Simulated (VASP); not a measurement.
Write the native input for VASP 6.6.1 that does the following.

```
Task                   : single point
Functional             : PBEsol
Potentials or basis    : VASP PAW PBE potentials, release 64 (Se, In_d)
Cutoff                 : 400 eV
k mesh                 : 12 × 12 × 1
Occupations            : gaussian, width 0.04 eV
Spin                   : no spin polarisation
Dipole correction      : yes
Further INCAR settings : ALGO = Normal; EDIFF = 1e-06; NBANDS = 27; NELMDL = -8
```

The structure of InSe lies in POSCAR:

```
InSe
1.0
    4.0546559934      0.0000000000      0.0000000000
   -2.0273279967      3.5114350939      0.0000000000
    0.0000000000      0.0000000000     30.9800000000
Se In
2 2
Direct
    0.6666666667      0.3333333333      0.2536526072
    0.6666666667      0.3333333333      0.4242236098
    0.3333333333      0.6666666667      0.2939998722
    0.3333333333      0.6666666667      0.3837020071
```

One way to write it, as run:

INCAR

```
SYSTEM = InSe
PREC = Accurate ; ENCUT = 400
EDIFF = 1E-6 ; ISMEAR = 0
SIGMA = 0.04 ; LREAL = .FALSE.
LASPH = .TRUE. ; NELM = 120
ALGO = Normal ; ISIF = 2
LWAVE = .FALSE. ; LCHARG = .FALSE.
LDIPOL = .TRUE. ; IDIPOL = 3
DIPOL = 0.5 0.5 0.339 ; GGA = PS
NBANDS = 27 ; GGA_COMPAT = .FALSE.
NELMDL = -8
```

KPOINTS

```
regular mesh
0
G
  12 12 1
  0 0 0
```

Potentials or basis: VASP PAW PBE potentials, release 64 (Se, In_d).

Launch:

```console
$ cat potpaw_PBE.64/Se/POTCAR potpaw_PBE.64/In_d/POTCAR > POTCAR
$ mpirun -np 1 vasp_std > vasp.out
```

It gave:

The largest force is 0.033 eV/Å. The band gap on the k mesh is 1.38 eV (least direct gap 1.46 eV).

Caveat: the PAW data sets were made with another functional, which shifts forces and pressure a little; spin-orbit coupling is left out, which moves the levels of the heavy elements.

Run time: 8.9 min on 1 thread of Intel(R) Xeon(R) Processor (Emerald Rapids), with other jobs on the host, peak memory 0.47 GiB.
